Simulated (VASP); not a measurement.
Runs of VASP 6.6.1 on P. The structure is that of space group Pm-3m (No. 221), or close to it. The cells are those of the table. This isn't the form of P at room conditions, which is orthorhombic.

| spin | cell | k mesh | gap on the mesh (eV) | pressure (GPa) |
| --- | --- | --- | --- | --- |
| off | a = 2.341 Å, 1 atom | 15 × 15 × 15 | none | (a) |
| non-collinear, zero start, SOC | a = 2.407 Å, 1 atom | 13 × 13 × 13 | - | 0.9 |
| off | a = 2.375 Å, 1 atom | 15 × 15 × 15 | none | (b) |
| off | a = 2.470 Å, 1 atom | 15 × 15 × 15 | none | -7.7 |
| off | a = 2.439 Å, 1 atom | 15 × 15 × 15 | none | -4.0 |

Alike in all rows: task single point; level LDA; potentials or basis VASP PAW LDA potentials, release 64 (P); cutoff (eV) 500; smearing fermi-dirac 0.1 eV.

Fill in the values left out.

(a) 13.9; (b) 6.8.

Caveats: an odd number of electrons without spin polarisation forces a metal (at least some runs); a magnetic or distorted state may lie lower (at least some runs); the cell stands under pressure (at least some runs); the cell stands under tension (at least some runs).

A gap of «none» marks levels without a gap at the run's occupations.

Wall-clock times: LDA single point (4 runs), 11 to 12 s each; LDA single point with spin-orbit coupling, 38 s. They ran on one MPI rank of Intel Xeon 8259CL. Launch command of the longest: `mpirun -np 1 vasp_ncl > vasp.out`. Each time covers all that its run computed. The hosts were shared with other jobs, which can slow a run.
